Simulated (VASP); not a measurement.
Set up this calculation in VASP 6.6.1, as the native input.

- Task: electric field gradients
- Functional: PBEsol
- Potentials or basis: VASP PAW PBE potentials, release 64 (Ti_sv)
- Cutoff: 400 eV
- k mesh: 14 × 14 × 14
- Occupations: fermi-dirac, width 0.05 eV
- Spin: no spin polarisation
- Dipole correction: no
- Further INCAR settings: ALGO = Normal; EDIFF = 1e-08; NBANDS = 12

The structure of Ti lies in POSCAR:

```
Ti
1.0
    0.0000000000      2.0564785073      2.0564785073
    2.0564785073      0.0000000000      2.0564785073
    2.0564785073      2.0564785073      0.0000000000
Ti
1
Direct
    0.0000000000      0.0000000000      0.0000000000
```

One way to write it, as run:

INCAR

```
SYSTEM = Ti
PREC = Accurate ; ENCUT = 400
EDIFF = 1E-8 ; ISMEAR = -1
SIGMA = 0.05 ; LREAL = .FALSE.
LASPH = .TRUE. ; NELM = 120
ALGO = Normal ; ISIF = 2
LWAVE = .FALSE. ; LCHARG = .FALSE.
GGA = PS ; LEFG = .TRUE.
NBANDS = 12 ; GGA_COMPAT = .FALSE.
```

KPOINTS

```
Automatic mesh
0
G
  14 14 14
  0 0 0
```

Potentials or basis: VASP PAW PBE potentials, release 64 (Ti_sv).

Command:

```bash
$ cat potpaw_PBE.64/Ti_sv/POTCAR > POTCAR
$ mpirun -np 1 vasp_std > vasp.out
```

Results of the run:

```
Pressure               : -5.3 GPa
Band gap on the k mesh : zero (band 6 reaches 8.96 eV, above the bottom of band 7 at 7.68 eV)
```

Caveat: without QUAD_EFG the Cq values of the log hold for a quadrupole moment of 1 mb, not for the nuclei; the PAW data sets were made with another functional, which shifts forces and pressure a little.

Run time: 13 s on 1 thread of Intel Xeon 6975P-C, with other jobs on the host, peak memory 0.13 GiB.
